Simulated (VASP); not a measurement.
A run of VASP 6.6.1 is set up as follows.

Contents of INCAR:

```
PREC = Accurate
ENCUT = 520
EDIFF = 1E-7
ISMEAR = 0
SIGMA = 0.1
LREAL = False
LASPH = True
NELM = 80
ALGO = Normal
ISIF = 2
LWAVE = False
LCHARG = False
GGA = PE
NBANDS = 40
```

File KPOINTS:

```
Automatic mesh
0
Gamma
  4 4 4
```

Contents of POSCAR:

```
Y2LuN3
1.0
    4.0967346585      0.0000000000      0.0000000000
    0.0000000000      6.4227474392      0.0000000000
    0.0000000000      0.0000000000      6.4737565967
Y Lu N
2 1 3
Direct
    0.5000000000      0.0000000000      0.0000000000
    0.5000000000      0.0000000000      0.5000000000
    0.5000000000      0.5000000000      0.5000000000
    0.1360539747      0.5000000000      0.0000000000
    0.8639460253      0.5000000000      0.0000000000
    0.0000000000      0.0000000000      0.0000000000
```

Potentials or basis: VASP PAW PBE potentials, release 64 (Y_sv, Lu, N).

Launch:

```console
$ cat potpaw_PBE.64/Y_sv/POTCAR potpaw_PBE.64/Lu/POTCAR potpaw_PBE.64/N/POTCAR > POTCAR
$ mpirun -np 1 vasp_std > vasp.out
```

**Question.** What does it give for the largest force?

**Answer.** 1.452 eV/Å.

**Question.** Estimate the pressure.

**Answer.** 0.5 GPa.

**Question.** Predict the band gap on the k mesh.

**Answer.** Zero (bands 31 and 32 overlap by 1.00 eV).

Stress tensor (GPa, compression positive):
```
1.43 0.00 0.00
0.00 0.05 0.00
0.00 0.00 0.04
```

Caveat: the k points lie up to 0.38 Å⁻¹ apart, too coarse for converged energies and pressures of a metal; the standard files for N, O and F lose accuracy on very short bonds; spin-orbit coupling is left out, which moves the levels of the heavy elements; forces of over 1 eV/Å act on the atoms, so gaps and moduli don't describe the material at rest.

The PBE single point behind this (6 atoms in its input) needed 2.8 min (wall time) on one MPI rank of Intel Xeon 6975P-C (Granite Rapids). The host was shared with other jobs, which can slow a run.
